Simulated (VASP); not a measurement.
Here is a VASP 6.6.1 calculation.

Contents of INCAR:

```
SYSTEM = W5F
  PREC = Accurate
  ENCUT = 520
  EDIFF = 1E-6
  ISMEAR = 0
  SIGMA = 0.1
  LREAL = .FALSE.
  LASPH = .TRUE.
  NELM = 60
  ALGO = Normal
  ISIF = 2
  LWAVE = .FALSE.
  LCHARG = .FALSE.
  LDIPOL = .TRUE.
  IDIPOL = 3
  DIPOL = 0.5 0.5 0.488
  GGA = PS
  NBANDS = 48
```

The input KPOINTS:

```
Automatic mesh
0
G
  9 9 1
  0 0 0
```

Contents of POSCAR:

```
W5F
1.0
    3.1543602768      0.0000000000      0.0000000000
    0.0000000000      3.1543602768      0.0000000000
    0.0000000000      0.0000000000     25.3087205537
W F
5 1
Direct
    0.5000000000      0.5000000000      0.3358526158
    0.0000000000      0.0000000000      0.3981702717
    0.5000000000      0.5000000000      0.4591284181
    0.0000000000      0.0000000000      0.5233039978
    0.5000000000      0.5000000000      0.5784891153
    0.7500000000      1.0000000000      0.6335158723
```

Potentials or basis: VASP PAW PBE potentials, release 64 (W_sv, F).

Run with:

```bash
$ cat potpaw_PBE.64/W_sv/POTCAR potpaw_PBE.64/F/POTCAR > POTCAR
$ mpirun -np 1 vasp_std > vasp.out
```

**Question.** Estimate the largest force.

**Answer.** 2.225 eV/Å.

**Question.** What does it give for the band gap on the k mesh?

**Answer.** Zero (an odd number of electrons rules out a gap without spin polarisation).

Forces in eV/Å, atoms in the order of the input:
```
W    0.034  0.000  1.516
W   -0.105  0.000 -1.460
W    0.042  0.000 -0.042
W   -0.345  0.000 -1.527
W    1.698  0.000  1.438
F   -1.323  0.000  0.075
```

Caveat: the PAW data sets were made with another functional, which shifts forces and pressure a little; spin-orbit coupling is left out, which moves the levels of the heavy elements.

The PBEsol single point behind this (6 atoms in its input) took 4.5 min of wall time on one MPI rank of Intel Xeon 6975P-C (Granite Rapids). The host was shared with other jobs.
